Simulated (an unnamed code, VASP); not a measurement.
## Ba: VASP beside the unnamed code

POSCAR

```
Ba
1.0
    1.8938657935     -3.5358619675      0.0000000000
    1.8938657935      3.5358619675      0.0000000000
    0.0000000000      0.0000000000      6.0739327496
Ba
1
Direct
    0.0000000000      0.0000000000      0.0000000000
```

File INCAR.step1:

```
SYSTEM = Ba
ALGO = Normal
EDIFF = 1E-4
ENCUT = 520
GGA = PE
ISMEAR = 0
LASPH = .TRUE.
LCHARG = .FALSE.
LREAL = .FALSE.
LWAVE = .TRUE.
NBANDS = 11
NELM = 80
PREC = Accurate
SIGMA = 0.15
```

Contents of INCAR.step2:

```
SYSTEM = Ba
ALGO = Normal
EDIFF = 1E-7
ENCUT = 520
ISIF = 2
ISMEAR = 0
ISTART = 1
LASPH = .TRUE.
LCHARG = .TRUE.
LELF = .TRUE.
LMIXTAU = .TRUE.
LREAL = .FALSE.
LVHAR = .TRUE.
LWAVE = .FALSE.
METAGGA = R2SCAN
NBANDS = 11
NELM = 80
PREC = Accurate
SIGMA = 0.15
```

KPOINTS

```
k-points
0
G
  16 16 10
  0 0 0
```

Input for the unnamed code:

```yaml
crystal:
  lattice:
    - [1.8938657935, -3.5358619675, 0.0]
    - [1.8938657935, 3.5358619675, 0.0]
    - [0.0, 0.0, 6.0739327496]
  atoms:
    - { symbol: Ba, position: [0.0, 0.0, 0.0] }
basis:
  ecutwfc: 500
kpoints:
  mp_grid: { grid: [16, 16, 10] }
hamiltonian:
  xc: r2scan
scf:
  occupations: { method: gaussian, width: 0.15 }
output:
  forces: true
  stress: true
  eigenvalues: true
```

Alike in both runs: task single point; functional r2SCAN; k mesh 16 × 16 × 10; occupations gaussian, width 0.15 eV; no spin polarisation.

|  | VASP | unnamed code |
| --- | --- | --- |
| version | VASP 6.6.1 | unnamed code |
| potentials or method | VASP PAW PBE potentials, release 64 (Ba_sv) | scalar-relativistic, plane waves, PAW |
| plane-wave cutoff (eV) | 520 | 500 |
| valence electrons in the cell | 10 | 10 |

|  | VASP | unnamed code | unnamed code less VASP |
| --- | --- | --- | --- |
| gap on the k mesh at the Fermi level (eV) | none | none | - |
| pressure (GPa) | 1.3 | 1.2 | -0.09 |
| traceless stress, the component that is largest in VASP (GPa) | -3.51 | -3.40 | +0.103 |

VASP's potentials were made for PBE, not for r2SCAN. A gap of «none» marks a metal or a gap that the smearing closes. The functional is the same, so the differences come from potentials, cutoffs and numerics.

Neither program's run includes spin-orbit coupling.

Cost of the runs:

|  | VASP | unnamed code |
| --- | --- | --- |
| wall time | not given | 61 s |
| run on | 1 core | 1 thread |
| processor | Intel Xeon Platinum 8488C (Sapphire Rapids) | Arm Neoverse V1 |
| launch command | `mpirun -np 1 vasp_std > vasp.out` | `dft run input.yaml --threads 1 --pin off --max-ram 2560MiB --backend cpu --events-out ev --progress --plain --runs-dir out` |

Each time is that of a single run on a host shared with other jobs, which can slow it. A run may also have computed things that aren't shown. The unnamed code was a development build.
